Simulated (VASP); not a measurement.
Input of a VASP 6.6.1 run:

The input INCAR:

```
PREC = Accurate
ENCUT = 520
EDIFF = 1E-8
ISMEAR = -1
SIGMA = 0.02
LREAL = False
LASPH = True
NELM = 80
ALGO = Normal
ISIF = 2
LWAVE = False
LCHARG = False
GGA = PE
LEFG = True
NBANDS = 46
```

KPOINTS

```
Automatic mesh
0
Gamma
  8 8 3
```

File POSCAR:

```
ZnS
1.0
    3.8089500615      0.0000000000      0.0000000000
   -1.9044750307      3.2986475150      0.0000000000
    0.0000000000      0.0000000000     12.4525986900
Zn S
4 4
Direct
    0.6666666667      0.3333333333      0.7499255000
    0.3333333333      0.6666666667      0.2499255000
    0.0000000000      0.0000000000      0.5000013000
    0.0000000000      0.0000000000      0.0000013000
    0.6666666667      0.3333333333      0.9377315200
    0.3333333333      0.6666666667      0.4377315200
    0.0000000000      0.0000000000      0.6873406800
    0.0000000000      0.0000000000      0.1873406800
```

Potentials or basis: VASP PAW PBE potentials, release 64 (Zn, S).

The run is started by

```bash
$ cat potpaw_PBE.64/Zn/POTCAR potpaw_PBE.64/S/POTCAR > POTCAR
$ mpirun -np 1 vasp_std > vasp.out
```

Predict the largest force.

0.014 eV/Å.

Predict the pressure.

2.5 GPa.

Predict the band gap on the k mesh.

2.19 eV.

Electric field gradients, principal values (V/Å²):
| atom | least | middle | greatest (by size) |
| --- | --- | --- | --- |
| 1 Zn | 0.004 | 0.017 | -0.021 |
| 2 Zn | 0.004 | 0.017 | -0.021 |
| 3 Zn | -0.606 | -0.608 | 1.214 |
| 4 Zn | -0.606 | -0.608 | 1.214 |
| 5 S | -0.703 | -0.704 | 1.407 |
| 6 S | -0.703 | -0.704 | 1.407 |
| 7 S | -0.268 | -0.269 | 0.537 |
| 8 S | -0.268 | -0.269 | 0.537 |

Caveat: without QUAD_EFG the Cq values of the log hold for a quadrupole moment of 1 mb, not for the nuclei. A k mesh can miss the band edges.

Cost: the VASP run behind this (8 atoms in its input) needed 4.2 min on one MPI rank of AMD EPYC 7R43 (Zen 3). The host was shared with other jobs, which can slow a run.
